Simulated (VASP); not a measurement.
A run of VASP 6.6.1 is set up as follows.

File INCAR:

```
SYSTEM = ZrO2
ALGO     = Normal         ! electronic algorithm
EDIFF    = 1E-6           ! SCF threshold, eV
ENCUT    = 600            ! plane-wave cutoff, eV
GGA      = PE             ! functional
GGA_COMPAT= .False.      
ISIF     = 2              ! what is computed and relaxed
ISMEAR   = 0              ! smearing method
LASPH    = .True.         ! aspherical terms in the spheres
LCHARG   = .True.         ! write CHGCAR
LELF     = .True.         ! ELF
LREAL    = .False.        ! projectors in reciprocal space
LVHAR    = .True.       
LWAVE    = .False.        ! write WAVECAR
NBANDS   = 19             ! bands
NELM     = 120            ! most SCF steps
PREC     = Accurate       ! precision mode
SIGMA    = 0.01           ! smearing width, eV
```

The input KPOINTS:

```
k-points
0
Gamma
  6 6 6
  0 0 0
```

File POSCAR:

```
ZrO2
1.0
    0.0000000000      2.4683721782      2.5755483396
    2.4683721782      0.0000000000      2.5755483396
    2.4683721782      2.4683721782      0.0000000000
Zr O
1 2
Direct
    0.0000000000      0.0000000000      0.0000000000
    0.2500000000      0.2500000000      0.2500000000
    0.7500000000      0.7500000000      0.7500000000
```

Potentials or basis: VASP PAW PBE potentials, release 64 (Zr_sv, O).

Run with:

```sh
$ cat potpaw_PBE.64/Zr_sv/POTCAR potpaw_PBE.64/O/POTCAR > POTCAR
$ mpirun -np 1 vasp_std > vasp.out
```

Task: What does it give for the band gap on the k mesh?

Result: 3.04 eV (least direct gap 3.57 eV).

Task: Estimate the pressure.

Result: 17.6 GPa.

Stress tensor (GPa, compression positive):
```
24.23  0.00  0.00
 0.00 24.23  0.00
 0.00  0.00  4.42
```

Caveat: the cell differs from its parent crystal (epitaxial xy strain -3.0%); the cell stands under pressure. A k mesh can miss the band edges.

The PBE single point behind this (3 atoms in its input) needed 14 s (wall time) on one MPI rank of AMD EPYC 9R45 (Zen 5). The host was shared with other jobs, which can slow a run.
